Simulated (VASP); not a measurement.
The system is N.

```
N
1.0
     0.00000    2.09207    2.09207
     2.09207    0.00000    2.09207
     2.09207    2.09207    0.00000
N
2
Cartesian
  0.0000 0.0000 0.0000
  1.0460 1.0460 1.0460
```

Base run:

* Program: VASP 6.6.1
* Functional: PBE
* Potentials or basis: VASP PAW PBE potentials, release 64 (N)
* Cutoff: 520 eV
* k mesh: 18 × 18 × 18
* Occupations: fermi-dirac, width 0.08 eV
* Spin: no spin polarisation

Its results: band gap on the k mesh zero (bands 5 and 6 overlap by 1.68 eV); pressure 0.4 GPa.

Problem. After a change of settings the same cell gave: band gap on the k mesh zero (bands 5 and 6 overlap by 1.73 eV); pressure -3.8 GPa. Which change was it?
A. k mesh from 18 × 18 × 18 to 6 × 6 × 6
B. k mesh from 18 × 18 × 18 to 4 × 4 × 4
C. k mesh from 18 × 18 × 18 to 10 × 10 × 10; further incar settings from ALGO = Normal; EDIFF = 1e-06; NBANDS = 12 to ALGO = Normal; EDIFF = 1e-08; NBANDS = 12
D. k mesh from 18 × 18 × 18 to 10 × 10 × 10

Solution. B.

Caveats: some runs use coarse meshes.

Cost: 8 timed runs behind this (inputs of 2 atoms) needed 4.7 to 53 s of wall time each (median 11 s), on one MPI rank of Intel Xeon 8259CL. Launch command: `mpirun -np 1 vasp_std > vasp.out`. The hosts were shared, so the times are rough.
